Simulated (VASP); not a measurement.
# NiGe2 (Pn-3m) in VASP: notebook, part 2 of 2

VASP 6.6.1. The steps go on from the part before.

## 5. Single point, PBE

Contents of INCAR:

```
ALGO     = Normal         # electronic algorithm
EDIFF    = 1E-6           # SCF threshold, eV
ENCUT    = 600            # plane-wave cutoff, eV
GGA      = PE             # functional
GGA_COMPAT= False        
ISIF     = 2              # what is computed and relaxed
ISMEAR   = 0              # smearing method
LASPH    = True           # aspherical terms in the spheres
LCHARG   = False          # write CHGCAR
LREAL    = False          # projectors in reciprocal space
LWAVE    = False          # write WAVECAR
NBANDS   = 88             # bands
NELM     = 120            # most SCF steps
PREC     = Accurate       # precision mode
SIGMA    = 0.2            # smearing width, eV
```

Contents of KPOINTS:

```
k-points
0
Gamma
  4 4 2
```

Contents of POSCAR:

```
NiGe2
1.0
   -5.0875585020      0.0000000000      0.0000000000
    0.0000000000      0.0000000000     -5.0875585020
    0.0000000000    -10.1751170040      0.0000000000
Ni Ge
4 8
Direct
    1.0000000000      1.0000000000      0.5000000000
    0.0000000000      1.0000000000      0.0000000000
    0.5000000000      0.5000000000      0.7500000000
    0.5000000000      0.5000000000      0.2500000000
    0.7500000000      0.7500000000      0.8750000000
    0.7500000000      0.7500000000      0.3750000000
    0.2500000000      0.7500000000      0.6250000000
    0.2500000000      0.7500000000      0.1250000000
    0.2500000000      0.2500000000      0.8750000000
    0.2500000000      0.2500000000      0.3750000000
    0.7500000000      0.2500000000      0.6250000000
    0.7500000000      0.2500000000      0.1250000000
```

Potentials or basis: VASP PAW PBE potentials, release 64 (Ni, Ge_d).

Command:

```console
$ cat potpaw_PBE.64/Ni/POTCAR potpaw_PBE.64/Ge_d/POTCAR > POTCAR
$ mpirun -np 1 vasp_std > vasp.out
```

OUTCAR:

```text
EDIFF = 1E-6
   ENCUT = 600
   GGA = PE
   ISIF = 2
   ISMEAR = 0
   LASPH = True
   LREAL = False
   NELM = 120
   PREC = Accurate

 ion  position               nearest neighbor table
   1  0.000  0.000  0.500-   6 2.20   7 2.20  10 2.20  11 2.20
   2  0.000  0.000  0.000-   5 2.20   8 2.20   9 2.20  12 2.20
   3  0.500  0.500  0.750-   5 2.20   7 2.20   9 2.20  11 2.20
   4  0.500  0.500  0.250-   6 2.20   8 2.20  10 2.20  12 2.20
   5  0.750  0.750  0.875-   2 2.20   3 2.20
   6  0.750  0.750  0.375-   1 2.20   4 2.20
   7  0.250  0.750  0.625-   1 2.20   3 2.20
   8  0.250  0.750  0.125-   2 2.20   4 2.20
   9  0.250  0.250  0.875-   2 2.20   3 2.20
  10  0.250  0.250  0.375-   1 2.20   4 2.20
  11  0.750  0.250  0.625-   1 2.20   3 2.20
  12  0.750  0.250  0.125-   2 2.20   4 2.20

  LATTYP: Found a simple tetragonal cell.
 ALAT       =     5.0875585020
 C/A-ratio  =     2.0000000000

  Lattice vectors:

 A1 = (  -5.0875585020,   0.0000000000,   0.0000000000)
 A2 = (   0.0000000000,   0.0000000000,  -5.0875585020)
 A3 = (   0.0000000000, -10.1751170040,   0.0000000000)

Analysis of symmetry for initial positions (statically):
=====================================================================
 Subroutine PRICEL returns following result:

  LATTYP: Found a simple cubic cell.
 ALAT       =     5.0875585020

  Lattice vectors:

 A1 = (  -5.0875585020,   0.0000000000,   0.0000000000)
 A2 = (   0.0000000000,   0.0000000000,  -5.0875585020)
 A3 = (   0.0000000000,  -5.0875585020,   0.0000000000)

   2 primitive cells build up your supercell.

 Routine SETGRP: Setting up the symmetry group for a
 simple tetragonal supercell.

 Subroutine GETGRP returns: Found 16 space group operations
 (whereof  8 operations were pure point group operations)
 out of a pool of 16 trial point group operations.

The static configuration has the point symmetry D_2d.
 The point group associated with its full space group is D_4h.

Analysis of symmetry for dynamics (positions and initial velocities):
=====================================================================
 Subroutine PRICEL returns following result:

  LATTYP: Found a simple cubic cell.
 ALAT       =     5.0875585020

  Lattice vectors:

 A1 = (  -5.0875585020,   0.0000000000,   0.0000000000)
 A2 = (   0.0000000000,   0.0000000000,  -5.0875585020)
 A3 = (   0.0000000000,  -5.0875585020,   0.0000000000)

   2 primitive cells build up your supercell.

 Routine SETGRP: Setting up the symmetry group for a
 simple tetragonal supercell.

 Subroutine GETGRP returns: Found 16 space group operations
 (whereof  8 operations were pure point group operations)
 out of a pool of 16 trial point group operations.

The dynamic configuration has the point symmetry D_2d.
[... 58 lines left out ...]
 Subroutine IBZKPT returns following result:
 ===========================================

 Found     12 irreducible k-points:

 Following reciprocal coordinates:
            Coordinates               Weight
  0.000000  0.000000  0.000000      1.000000
  0.250000  0.000000  0.000000      4.000000
  0.500000  0.000000  0.000000      2.000000
  0.250000  0.250000  0.000000      4.000000
  0.500000  0.250000  0.000000      4.000000
  0.500000  0.500000  0.000000      1.000000
  0.000000  0.000000  0.500000      1.000000
  0.250000  0.000000  0.500000      4.000000
  0.500000  0.000000  0.500000      2.000000
  0.250000  0.250000  0.500000      4.000000
  0.500000  0.250000  0.500000      4.000000
  0.500000  0.500000  0.500000      1.000000
   k-points           NKPTS =     12   k-points in BZ     NKDIM =     12   number of bands    NBANDS=     88
   number of dos      NEDOS =    301   number of ions     NIONS =     12
   total plane-waves  NPLWV = 148176
   dimension x,y,z NGX =    42 NGY =   42 NGZ =   84
   dimension x,y,z NGXF=    84 NGYF=   84 NGZF=  168
   ions per type =               4   8
   NGX,Y,Z   is equivalent  to a cutoff of  13.72, 13.72, 13.72 a.u.
   NGXF,Y,Z  is equivalent  to a cutoff of  27.45, 27.45, 27.45 a.u.
 SYSTEM =  unknown system
   PREC   = accura    normal or accurate (medium, high low for compatibility)
   ISTART =      0    job   : 0-new  1-cont  2-samecut
   ICHARG =      2    charge: 1-file 2-atom 10-const
   ISPIN  =      1    spin polarized calculation?
   LNONCOLLINEAR =      F non collinear calculations
   LSORBIT =      F    spin-orbit coupling
   LASPH  =      T    aspherical Exc in radial PAW
   ENCUT  =  600.0 eV  44.10 Ry    6.64 a.u.  10.16 10.16 20.32*2*pi/ulx,y,z
   NELM   =    120;   NELMIN=  2; NELMDL= -5     # of ELM steps
   EDIFF  = 0.1E-05   stopping-criterion for ELM
   LREAL  =      F    real-space projection
[... 7 lines left out ...]
   TEBEG  =    0.0;   TEEND  =   0.0 temperature during run
   PSTRESS=    0.0 pullay stress
   NELECT =     152.0000    total number of electrons
   NUPDOWN=      -1.0000    fix difference up-down
   EMIN   =  10.00;   EMAX   =-10.00  energy-range for DOS
   EFERMI =   0.00;   METHOD = LEGACY
   ISMEAR =     0;   SIGMA  =   0.20  broadening in eV -4-tet -1-fermi 0-gaus
   EFERMI_NEDOS =   21; number of points for ismear=-14 and -15
   IALGO  =     38    algorithm
   IMIX   =      4    mixing-type and parameters
     AMIX     =   0.40;   BMIX     =  1.00
     AMIX_MAG =   1.60;   BMIX_MAG =  1.00
  volume/ion in A,a.u.               =      21.95       148.11
  Fermi-wavevector in a.u.,A,eV,Ry     =   1.363023  2.575741 25.277346  1.857833
  Thomas-Fermi vector in A             =   2.489462
   LORBIT       =      0    0 simple, 1 ext, 2 COOP (PROOUT), +10 PAW based schemes
   GGA     = PE    functional components
   LHFCALC =     F    Hartree Fock is set to
   AEXX    =    0.0000 exact exchange contribution
   IVDW    =     0    specifies the selected vdW correction
   LEPSILON=     F    determine dielectric tensor
   LRPA    =     F    only Hartree local field effects (RPA)
 non-spin polarized calculation
 Gauss-broadening in eV      SIGMA  =   0.20
  energy-cutoff  :      600.00
  volume of cell :      263.37
 maximum number of plane-waves:      8856
 NGX is ok and might be reduce to    42
   NGX = 21   NGY = 21   NGZ = 41

 number of electron     152.0000190 magnetization

 Free energy of the ion-electron system (eV)
  ---------------------------------------------------
  ext. energy  EPLUGINS =         0.00000000
  ---------------------------------------------------
  free energy    TOTEN  =       -53.26276318 eV

  energy without entropy =      -53.13155217  energy(sigma->0) =      -53.19715768

 E-fermi :   4.2155     XC(G=0):  -9.9709

 val. band max:        4.2057527893   @ k =   0.0000   0.0000   0.0000
 cond. band min:       4.2703175930   @ k =   0.2500   0.0000   0.5000
 fundamental gap:      0.0645648037
 Fermi energy:         4.2154926320

 k-point     1 :       0.0000    0.0000    0.0000
  band No.  band energies     occupation
      1     -20.5765      2.00000
      2     -20.5765      2.00000
      3     -20.5731      2.00000
      4     -20.5731      2.00000
      5     -20.5706      2.00000
      6     -20.5706      2.00000
[... 1081 lines left out ...]
     87       7.5720      0.00000
     88       7.5720      0.00000

------------------------ aborting loop because EDIFF is reached ----------------------------------------

  FORCE on cell =-STRESS in cart. coord.  units (eV):
  Direction    XX          YY          ZZ          XY          YZ          ZX
  --------------------------------------------------------------------------------------
  -------------------------------------------------------------------------------------
  Total       -0.1511487     -0.1509160     -0.1511487      0.0000000      0.0000000      0.0000000
  in kB       -0.9195104     -0.9180949     -0.9195104      0.0000000      0.0000000      0.0000000
  external PRESSURE =      -0.9190386 kB  Pullay stress =       0.0000000 kB

 VOLUME and BASIS-vectors are now :
 -----------------------------------------------------------------------------
  energy-cutoff  :      600.00
  volume of cell :      263.37
      direct lattice vectors                 reciprocal lattice vectors
    -5.087558502  0.000000000  0.000000000    -0.196557936  0.000000000  0.000000000
     0.000000000  0.000000000 -5.087558502     0.000000000  0.000000000 -0.196557936
     0.000000000-10.175117004  0.000000000     0.000000000 -0.098278968  0.000000000

 POSITION                                       TOTAL-FORCE (eV/Angst)
 -----------------------------------------------------------------------------------
      0.00000     -5.08756      0.00000         0.000000      0.000000      0.000000
      0.00000      0.00000      0.00000         0.000000      0.000000      0.000000
     -2.54378     -7.63134     -2.54378         0.000000      0.000000      0.000000
     -2.54378     -2.54378     -2.54378         0.000000      0.000000      0.000000
     -3.81567     -8.90323     -3.81567         0.000000     -0.000000     -0.000000
     -3.81567     -3.81567     -3.81567         0.000000      0.000000     -0.000000
     -1.27189     -6.35945     -3.81567         0.000000     -0.000000      0.000000
     -1.27189     -1.27189     -3.81567        -0.000000      0.000000      0.000000
     -1.27189     -8.90323     -1.27189        -0.000000      0.000000      0.000000
     -1.27189     -3.81567     -1.27189         0.000000      0.000000     -0.000000
     -3.81567     -6.35945     -1.27189         0.000000     -0.000000     -0.000000
     -3.81567     -1.27189     -1.27189         0.000000     -0.000000      0.000000
 -----------------------------------------------------------------------------------
    total drift:                               -0.000000     -0.000000     -0.000000

  FREE ENERGIE OF THE ION-ELECTRON SYSTEM (eV)
  ---------------------------------------------------
  free  energy   TOTEN  =       -53.2627631819 eV

  energy  without entropy=      -53.1315521727  energy(sigma->0) =      -53.19715768
```

Wall time 11 min (1 thread of Oxide Virtual Turin-like, shared host); peak memory 0.47 GiB.

What came out:

- Free energy: -53.2628 eV
- Pressure: -0.1 GPa
- Band gap on the k mesh: zero (bands 76 and 77 overlap by 0.19 eV)

Levels at points of the mesh, in eV from the Fermi level:
```
           k point  band 73  band 74  band 75  band 76  band 77  band 78  band 79  band 80
(0.00, 0.00, 0.00)    -0.72    -0.43    -0.43    -0.01    -0.01     0.33     0.33     0.33
(0.50, 0.00, 0.00)    -0.72    -0.72    -0.32    -0.32    -0.01    -0.01     0.28     0.28
(0.50, 0.50, 0.00)    -1.37    -1.37    -0.32    -0.32     0.28     0.28     0.79     0.79
(0.00, 0.00, 0.50)    -0.35    -0.35    -0.14    -0.14    -0.14    -0.14     0.18     0.18
(0.50, 0.00, 0.50)    -0.58    -0.58    -0.58    -0.58     0.87     0.87     0.87     0.87
(0.50, 0.50, 0.50)    -1.43    -1.43    -1.43    -1.43     2.06     2.06     2.12     2.12
```

## 6. Summary

| cell | k mesh | smearing | gap on the mesh (eV) | pressure (GPa) |
| --- | --- | --- | --- | --- |
| a = 5.088 Å, 6 atoms, atomic positions A | 8 × 8 × 8 | gaussian 0.1 eV | none | 0.1 |
| a = 5.088 Å, 6 atoms, atomic positions A | 8 × 8 × 8 | tetrahedron | none | 0.1 |
| a = 5.088, b = 5.088, c = 10.175 Å, 12 atoms, atomic positions B | 4 × 4 × 2 | gaussian 0.2 eV | none | -0.1 |

Alike in all rows: task single point; level PBE; potentials or basis VASP PAW PBE potentials, release 64 (Ni, Ge_d); no spin polarisation; cutoff (eV) 600.

Caveats: tetrahedron occupations give inexact forces and stress in metals (at least some runs).

Total energies depend on the potentials used, so only differences within one code and one set of settings carry meaning.

The gap in the log of VASP goes by the Fermi energy; the results here count the filled bands.